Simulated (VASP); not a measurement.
A run of VASP 6.6.1 is set up as follows.

File POSCAR:

```
BiMo
1.0
    4.6798630000      0.0000000000      0.0000000000
    0.0000000000      4.6798630000      0.0000000000
    0.0000000000      0.0000000000      3.4821730000
Mo Bi
2 2
Direct
    0.0000000000      0.5000000000      0.5000000000
    0.5000000000      0.0000000000      0.5000000000
    0.0000000000      0.0000000000      0.0000000000
    0.5000000000      0.5000000000      0.0000000000
```

Contents of INCAR.step1:

```
ALGO     = Normal         # electronic algorithm
EDIFF    = 1E-5           # SCF threshold, eV
ENCUT    = 400            # plane-wave cutoff, eV
GGA      = PE             # functional
GGA_COMPAT= False        
ISIF     = 2              # what is computed and relaxed
ISMEAR   = -1             # smearing method
LASPH    = True           # aspherical terms in the spheres
LCHARG   = False          # write CHGCAR
LREAL    = False          # projectors in reciprocal space
LWAVE    = True           # write WAVECAR
NBANDS   = 37             # bands
NELM     = 120            # most SCF steps
PREC     = Accurate       # precision mode
SIGMA    = 0.1            # smearing width, eV
```

Contents of INCAR.step2:

```
ALGO     = Normal         # electronic algorithm
EDIFF    = 1E-6           # SCF threshold, eV
ENCUT    = 400            # plane-wave cutoff, eV
GGA      = PE             # functional
GGA_COMPAT= False        
HFSCREEN = 0.2079         # screening, 1/A
ISIF     = 2              # what is computed and relaxed
ISMEAR   = -1             # smearing method
ISTART   = 1            
LASPH    = True           # aspherical terms in the spheres
LCHARG   = False          # write CHGCAR
LHFCALC  = True           # exact exchange
LREAL    = False          # projectors in reciprocal space
LWAVE    = False          # write WAVECAR
NBANDS   = 37             # bands
NELM     = 120            # most SCF steps
PREC     = Accurate       # precision mode
PRECFOCK = Normal       
SIGMA    = 0.1            # smearing width, eV
```

File KPOINTS:

```
k-points
0
Gamma
  3 3 3
```

Potentials or basis: VASP PAW PBE potentials, release 64 (Mo_sv, Bi_d).

Run with:

```sh
$ cat potpaw_PBE.64/Mo_sv/POTCAR potpaw_PBE.64/Bi_d/POTCAR > POTCAR
$ cp INCAR.step1 INCAR
$ mpirun -np 1 vasp_std > vasp.out
$ cp INCAR.step2 INCAR
$ mpirun -np 1 vasp_std > vasp.out
```

Q: What does it give for the band gap on the k mesh?

A: Zero (bands 29 and 30 overlap by 1.05 eV).

Q: What does it give for the pressure?

A: 3.3 GPa.

Stress tensor (GPa, compression positive):
```
 7.14  0.00  0.00
 0.00  7.14  0.00
 0.00  0.00 -4.49
```

Caveat: the k points lie up to 0.60 Å⁻¹ apart, too coarse for converged energies and pressures of a metal; the PAW data sets were made with another functional, which shifts forces and pressure a little; spin-orbit coupling is left out, which moves the levels of the heavy elements.

The HSE06 single point behind this (4 atoms in its input) took 17 min (wall time) on one MPI rank of AMD EPYC 7R13 (Zen 3). The host was shared, so the time is rough.
